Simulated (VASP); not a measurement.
**W16F (a cell with a defect): single point with LDA**

System: W16F (a cell with a defect).

```
W F
1.0
     6.32000    0.00000    0.00000
     0.00000    6.32000    0.00000
     0.00000    0.00000    6.32000
W F
16 1
Direct
  0.96927 0.97956 0.00530
  0.53097 0.97946 0.00533
  0.99970 0.50080 0.00085
  0.99936 0.99771 0.50121
  0.25003 0.25820 0.26523
  0.50036 0.50083 0.00085
  0.50070 0.99770 0.50121
  0.75003 0.24998 0.25197
  0.99494 0.50376 0.49653
  0.25003 0.74629 0.25126
  0.25003 0.27839 0.71024
  0.50512 0.50377 0.49653
  0.75004 0.74377 0.25625
  0.75002 0.25210 0.74840
  0.25003 0.74378 0.74902
  0.75003 0.74616 0.74690
  0.25000 0.11326 0.97640
```

```
Program                : VASP 6.6.1
Task                   : single point
Functional             : LDA
Potentials or basis    : VASP PAW LDA potentials, release 64 (W_sv, F)
Cutoff                 : 520 eV
k mesh                 : 3 × 3 × 3
Occupations            : gaussian, width 0.05 eV
Spin                   : no spin polarisation
Dipole correction      : no
Further INCAR settings : LREAL = Auto; ALGO = Normal; EDIFF = 1e-06; NBANDS = 130
```

The pressure is 7.8 GPa and the largest force is 0.731 eV/Å. The band gap on the k mesh is zero (an odd number of electrons rules out a gap without spin polarisation).

Forces on the atoms (eV/Å):
```
W   -0.095 -0.161 -0.145
W    0.061 -0.142 -0.150
W   -0.012  0.004 -0.042
W   -0.018 -0.039 -0.052
W   -0.001  0.176  0.252
W    0.012 -0.001 -0.043
W    0.020 -0.037 -0.051
W    0.001 -0.017 -0.041
W    0.006 -0.023 -0.008
W   -0.001 -0.016 -0.052
W    0.000 -0.145 -0.067
W   -0.006 -0.024 -0.009
W    0.002 -0.022 -0.029
W    0.001 -0.030 -0.008
W   -0.001  0.055 -0.005
W    0.004 -0.068 -0.093
F    0.027  0.490  0.542
```

Stress tensor (GPa, compression positive):
```
 8.32  0.01  0.00
 0.01  9.08 -1.79
 0.00 -1.79  6.03
```

Levels at points of the mesh, in eV from the Fermi level:
```
           k point  band 112  band 113  band 114  band 115  band 116  band 117  band 118  band 119
(0.00, 0.00, 0.00)     -0.55     -0.43     -0.07      0.03      0.18      0.58      0.69      0.81
```

It took 21 min on 1 thread of AMD EPYC 7R13 Processor (Zen 3), on a shared host, peak memory 0.4 GiB.

Caveat: spin-orbit coupling is left out, which moves the levels of the heavy elements.
